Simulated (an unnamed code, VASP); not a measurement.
**Ge: VASP beside the unnamed code**

Contents of POSCAR:

```
Ge
1.0
    1.3971490000     -2.6005160000      0.0000000000
    1.3971490000      2.6005160000      0.0000000000
    0.0000000000      0.0000000000      2.6982310000
Ge
1
Direct
    0.5000000000      0.5000000000      0.0000000000
```

Contents of INCAR.step1:

```
SYSTEM = Ge
  PREC = Accurate
  ENCUT = 520
  EDIFF = 1E-5
  ISMEAR = -1
  SIGMA = 0.05
  LREAL = .FALSE.
  LASPH = .TRUE.
  NELM = 100
  ALGO = Normal
  ISIF = 2
  LWAVE = .TRUE.
  LCHARG = .FALSE.
  GGA = PE
  NBANDS = 13
  KPAR = 2
```

The input INCAR.step2:

```
SYSTEM = Ge
  PREC = Accurate
  ENCUT = 520
  EDIFF = 1E-6
  ISMEAR = -1
  SIGMA = 0.05
  LREAL = .FALSE.
  LASPH = .TRUE.
  NELM = 100
  ALGO = Normal
  ISIF = 2
  LWAVE = .FALSE.
  LCHARG = .FALSE.
  GGA = PE
  LHFCALC = .TRUE.
  HFSCREEN = 0.2079
  PRECFOCK = Normal
  ISTART = 1
  NBANDS = 13
  KPAR = 2
```

Contents of KPOINTS:

```
Automatic mesh
0
G
  8 8 6
  0 0 0
```

Contents of input:

```
crystal:
  lattice:
    - [1.397149, -2.600516, 0.0]
    - [1.397149, 2.600516, 0.0]
    - [0.0, 0.0, 2.698231]
  atoms:
    - { symbol: Ge, position: [0.5, 0.5, 0.0] }
hamiltonian:
  xc: hse06
  pseudopotentials: { kind: paw }
kpoints:
  mp_grid: { grid: [8, 8, 6] }
  band_path:
    path:
      - [[0.0, 0.0, 0.0], [0.3221616403, 0.3221616403, 0.0], [0.0, 0.5, 0.0], [0.0, 0.5, 0.5], [0.3221616403, 0.3221616403, 0.5], [0.0, 0.0, 0.5], [0.0, 0.0, 0.0], [-0.5, 0.5, 0.0], [-0.3221616403, 0.6778383597, 0.0], [-0.3221616403, 0.6778383597, 0.5], [-0.5, 0.5, 0.5], [-0.5, 0.5, 0.0]]
      - [[0.0, 0.0, 0.5], [-0.5, 0.5, 0.5]]
    npoints: 4
scf:
  occupations: { method: fermi_dirac, width: 0.05 }
  n_extra_bands: 6
output:
  forces: true
  stress: true
  eigenvalues: true
  fatbands: false
```

Alike in both runs: functional HSE06; k mesh 8 × 8 × 6; occupations fermi-dirac, width 0.05 eV; no spin polarisation.

|  | VASP | unnamed code |
| --- | --- | --- |
| version | VASP 6.6.1 | unnamed code |
| potentials or method | VASP PAW PBE potentials, release 64 (Ge_d) | unnamed-code PAW |
| plane-wave cutoff (eV) | 520 | 420 |
| valence electrons in the cell | 14 | 14 |
| task | single point | band structure |

|  | VASP | unnamed code | unnamed code less VASP |
| --- | --- | --- | --- |
| gap on the k mesh at the Fermi level (eV) | none | none | - |
| pressure (GPa) | -4.2 | -4.5 | -0.23 |
| traceless stress, the component that is largest in VASP (GPa) | 7.12 | 7.10 | -0.021 |

A gap of «none» marks a metal or a gap that the smearing closes. With one functional, cell and mesh, what is left measures potentials, basis and numerics.

The k mesh is coarse, so the values compare programs but aren't converged.

Cost of the runs:

|  | VASP | unnamed code |
| --- | --- | --- |
| wall time | not given | 41 s |
| run on | 2 cores (one MPI rank each) | 2 threads |
| processor | Intel Xeon Platinum 8259CL (Skylake/Cascade Lake) | AMD EPYC 7R13 (Zen 3) |
| GPUs | none | 1 NVIDIA H100 GPU |
| launch command | `mpirun -np 2 vasp_std > vasp.out` | not recorded |

Each time is that of a single run on a host shared with other jobs, which can slow it. A time includes anything else that the run computed. The unnamed code was a development build.
